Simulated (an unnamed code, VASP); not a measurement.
# Ga2O3 in VASP and in the unnamed code

```
Ga O
1.0
     6.34824   -1.57201    0.01144
     6.34824    1.57201    0.01144
    -1.43019    0.00000    5.81947
Ga O
4 6
Direct
  0.08994 0.08994 0.79472
  0.91006 0.91006 0.20528
  0.65850 0.65850 0.31412
  0.34150 0.34150 0.68588
  0.16354 0.16354 0.10918
  0.83646 0.83646 0.89082
  0.17369 0.17369 0.56431
  0.82631 0.82631 0.43569
  0.49601 0.49601 0.25664
  0.50399 0.50399 0.74336
```

Alike in both runs: task single point; functional PBE; k mesh 8 × 8 × 4; no spin polarisation.

```csv
,VASP,unnamed code
version,VASP 6.6.1,unnamed code
potentials or method,"VASP PAW PBE potentials, release 64 (Ga_d, O)","plane waves, PAW"
plane-wave cutoff (eV),520,420
occupations,"gaussian, width 0.01 eV",fixed
valence electrons in the cell,88,88
```

```tsv
	VASP	unnamed code	unnamed code less VASP
gap on the k mesh at the Fermi level (eV)	1.50	1.52	+0.018
pressure (GPa)	-8.6	-9.2	-0.60
traceless stress, the component that is largest in VASP (GPa)	-0.66	-0.75	-0.087
rms of the force components (eV/Å)	0.098	0.105	+0.0063
```

Atom by atom the forces differ by 0.008 eV/Å (rms over components).

Time and hardware:

- unnamed code: 16 s of wall time on 2 threads of an Arm Neoverse V1, started by `dft run input.yaml --threads 2 --pin off --max-ram 3686MiB --backend cpu --events-out ev --progress --plain --runs-dir out`.

Each time is that of a single run on a shared host, so it is rough. A run may also have computed things that aren't shown. The unnamed code was a development build. These times show the scale of the cost.
